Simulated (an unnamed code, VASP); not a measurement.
# Two plane-wave programs on Ba2W3

```
CELL_PARAMETERS angstrom
4.98874 0.00000 0.00000
0.00000 4.98874 0.00000
0.00000 0.00000 4.98874
ATOMIC_POSITIONS crystal
Ba 0.00000 0.00000 0.00000
Ba 0.50000 0.50000 0.50000
W 0.00000 0.50000 0.50000
W 0.50000 0.00000 0.50000
W 0.50000 0.50000 0.00000
```

Alike in both runs: task relaxation of cell and atoms; functional PBE; k mesh 4 × 4 × 4; occupations gaussian, width 0.1 eV; no spin polarisation.

|  | VASP | unnamed code |
| --- | --- | --- |
| version | VASP 6.6.1 | unnamed code |
| potentials or method | VASP PAW PBE potentials, release 64 (Ba_sv, W_sv), cutoff 600 eV | scalar-relativistic, plane waves, PAW |
| valence electrons in the cell | 62 | 62 |

|  | VASP | unnamed code | unnamed code less VASP |
| --- | --- | --- | --- |
| gap on the k mesh at the Fermi level, each at its own relaxed structure (eV) | none | none | - |
| relaxed volume (Å³/atom) | 28.85 | 26.97 | -1.881 |
| relaxed length of the cell vector where the two differ most in proportion (Å) | 5.245 | 5.128 | -0.1165 |

A gap of «none» marks a metal or a gap that the smearing closes.

Spin-orbit coupling is off throughout. Noted on VASP's run: the volume moved by over 15 %.

How long it took:

|  | VASP | unnamed code |
| --- | --- | --- |
| wall time | not given | 15 s |
| run on | 1 core | 1 thread |
| processor | virtual AMD Turin | Arm Neoverse V1 |
| launch command | `mpirun -np 1 vasp_std > vasp.out` | `dft run input.yaml --threads 1 --pin off --max-ram 2048MiB --backend cpu --events-out ev --progress --plain --runs-dir out` |

Each run was timed once on a host shared with other jobs, which can slow it. The unnamed code's time covers its whole relaxation, of 4 steps. The unnamed code was a development build. These times show the scale of the cost.
